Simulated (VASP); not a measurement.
ScRu3:

```xyz
4
Lattice="-1.9493 1.9493 4.0223 1.9493 -1.9493 4.0223 1.9493 1.9493 -4.0223" Properties=species:S:1:pos:R:3 pbc="T T T"
Ru    0.0000    0.0000    4.0223
Ru    1.9493    0.0000    2.0111
Ru    0.0000    1.9493    2.0111
Sc    0.0000    0.0000    0.0000
```

| Property | Result |
| --- | --- |
| Program | VASP 6.6.1 |
| Task | relaxation of cell and atoms |
| Functional | PBEsol |
| Potentials or basis | VASP PAW PBE potentials, release 64 (Ru_pv, Sc_sv) |
| Cutoff | 600 eV |
| k mesh | 7 × 7 × 7 |
| Occupations | fermi-dirac, width 0.05 eV |
| Spin | no spin polarisation |
| Hubbard terms | Ru d U = 3.0 eV, Sc d U = 3.0 eV |

At the start: pressure -7.2 GPa; volume 15.28 Å³/atom.

Q: Where does the relaxation end?

A: Over 6 steps the energy falls by 14.6 meV/atom and the volume is 14.75 Å³/atom (-3.5 %); space group I4/mmm (No. 139, to 0.1 Å) before and after.

Step by step:
| step | energy change (eV) | largest force (eV/Å) | pressure (GPa) | volume (Å³) |
| --- | --- | --- | --- | --- |
| 1 | 0.0000 | 0.0000 | -7.20 | 61.13 |
| 2 | 0.1292 | 0.0000 | 16.79 | 55.25 |
| 3 | -0.0528 | 0.0000 | 0.06 | 58.99 |
| 4 | -0.0528 | 0.0000 | 0.20 | 58.95 |
| 5 | -0.0570 | 0.0000 | 0.13 | 58.98 |
| 6 | -0.0586 | 0.0000 | 0.08 | 59.02 |

Final structure:
```
Ru Sc
1.0
    -1.91089    1.91089    4.04059
     1.91089   -1.91089    4.04059
     1.91089    1.91089   -4.04059
Ru Sc
3 1
Direct
  0.50000 0.50000 0.00000
  0.25000 0.75000 0.50000
  0.75000 0.25000 0.50000
  0.00000 0.00000 0.00000
```

Caveat: the PAW data sets were made with another functional, which shifts forces and pressure a little; U without spin polarisation on a metal has little footing; the U is typed as a test and isn't derived for this compound.

Cost: the PBEsol+U cell relaxation behind this (4 atoms in its input) needed 5.8 min on one MPI rank of Intel Xeon 6975P-C (Granite Rapids). Command: `mpirun -np 1 vasp_std > vasp.out`. The host was shared with other jobs, which can slow a run.
